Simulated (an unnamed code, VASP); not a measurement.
Re: VASP beside the unnamed code

```xyz
2
Lattice="2.7392 0.0000 0.0000 -1.3696 2.3722 0.0000 0.0000 0.0000 4.4119" Properties=species:S:1:pos:R:3 pbc="T T T"
Re    0.0000    1.5815    1.1030
Re    1.3696    0.7907    3.3089
```

Alike in both runs: task single point; functional LDA; k mesh 13 × 13 × 7; occupations fermi-dirac, width 0.1 eV; no spin polarisation.

|  | VASP | unnamed code |
| --- | --- | --- |
| version | VASP 6.6.1 | unnamed code |
| potentials or method | VASP PAW LDA potentials, release 64 (Re), cutoff 600 eV | plane waves (420 eV) with PAW, scalar-relativistic |
| valence electrons in the cell | 14 | 30 |

The unnamed code gave:

| Property | Result |
| --- | --- |
| pressure (GPa) | 0.0 |
| traceless stress, the component that is largest in VASP (GPa) | 0.00 |

Q: Estimate VASP's values.

A: Pressure (GPa): 1.7; traceless stress, the component that is largest in VASP (GPa): -0.11.

LDA's correlation is that of Perdew and Zunger in VASP and of Perdew and Wang (1992) in the unnamed code. VASP's potentials hold 14 valence electrons a cell and the unnamed code's 30, so a difference there can come from the potentials and not from the codes.

Spin-orbit coupling is off throughout.

How long it took:

- unnamed code: 0.9 s of wall time on 2 threads of an Intel Xeon 6975P-C (Granite Rapids), started by `dft run input.yaml --threads 2 --pin off --max-ram 5120MiB --backend cpu --events-out ev --progress --plain --runs-dir out`.

Each run was timed once on a host shared with other jobs, which can slow it. A time includes anything else that the run computed. The unnamed code was a development build.
